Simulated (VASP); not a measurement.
A run of VASP 6.6.1 is set up as follows.

File INCAR:

```
SYSTEM = SiMo5
PREC = Accurate ; ENCUT = 520
EDIFF = 1E-6 ; ISMEAR = 0
SIGMA = 0.2 ; LREAL = .FALSE.
LASPH = .TRUE. ; NELM = 100
ALGO = Fast ; ISIF = 2
LWAVE = .FALSE. ; LCHARG = .TRUE.
GGA = PE ; LELF = .TRUE.
LVHAR = .TRUE. ; NBANDS = 46
```

The input KPOINTS:

```
regular mesh
0
G
  5 5 2
  0 0 0
```

The input POSCAR:

```
SiMo5
1.0
    3.1944840272      0.0000000000      0.0000000000
    0.0000000000      3.1944840272      0.0000000000
    0.0000000000      0.0000000000      8.9632764619
Si Mo
1 5
Direct
    0.0000000000      0.0000000000      0.0000000000
    0.0000000000      0.0000000000      0.6725068522
    0.5000000000      0.5000000000      0.8429994128
    0.0000000000      0.0000000000      0.3274931478
    0.5000000000      0.5000000000      0.1570005872
    0.5000000000      0.5000000000      0.5000000000
```

Potentials or basis: VASP PAW PBE potentials, release 64 (Si, Mo_sv).

Run with:

```bash
$ cat potpaw_PBE.64/Si/POTCAR potpaw_PBE.64/Mo_sv/POTCAR > POTCAR
$ mpirun -np 1 vasp_std > vasp.out
```

(1) Predict the band gap on the k mesh.

(2) What does it give for the pressure?

(3) What does it give for the largest force?

Answers

(1) zero (bands 37 and 38 overlap by 1.27 eV).

(2) 0.5 GPa.

(3) 0.060 eV/Å.

Caveat: the k points lie up to 0.39 Å⁻¹ apart, too coarse for converged energies and pressures of a metal.

Run time: the PBE single point behind this (6 atoms in its input) needed 26 s (wall time) on one MPI rank of Intel Xeon 6975P-C (Granite Rapids). The host was shared with other jobs.
